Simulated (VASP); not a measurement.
**Cr: single point with PBE**

The system is Cr.

```xyz
1
Lattice="-1.4247 1.4247 1.4247 1.4247 -1.4247 1.4247 1.4247 1.4247 -1.4247" Properties=species:S:1:pos:R:3 pbc="T T T"
Cr    0.0000    0.0000    0.0000
```

```json
{"Program": "VASP 6.6.1", "Task": "single point", "Functional": "PBE", "Potentials or basis": "VASP PAW PBE potentials, release 64 (Cr_pv)", "Cutoff": "500 eV", "k mesh": "20 × 20 × 20", "Occupations": "fermi-dirac, width 0.15 eV", "Spin": "no spin polarisation", "Dipole correction": "no", "Further INCAR settings": "ALGO = Normal; EDIFF = 1e-06; NBANDS = 12"}
```

The pressure is -0.6 GPa and the band gap on the k mesh is zero (bands 6 and 7 overlap by 3.35 eV).

Levels at points of the mesh, in eV from the Fermi level:
```tsv
k point	band 4	band 5	band 6	band 7	band 8	band 9
(0.00, 0.00, 0.00)	-7.83	-0.88	-0.88	-0.88	1.17	1.17
(0.50, 0.00, 0.00)	-4.40	-2.42	1.13	1.17	1.51	2.86
(0.50, 0.50, 0.50)	-4.28	-4.28	2.47	2.47	2.47	7.14
```

It took 10 s on 1 thread of Intel(R) Xeon(R) 6975P-C (Granite Rapids) (shared host), peak memory 0.14 GiB.

Caveat: the run has no spin polarisation. Spin polarisation is off, so any magnetic state and its effect on volume and gap are missing.
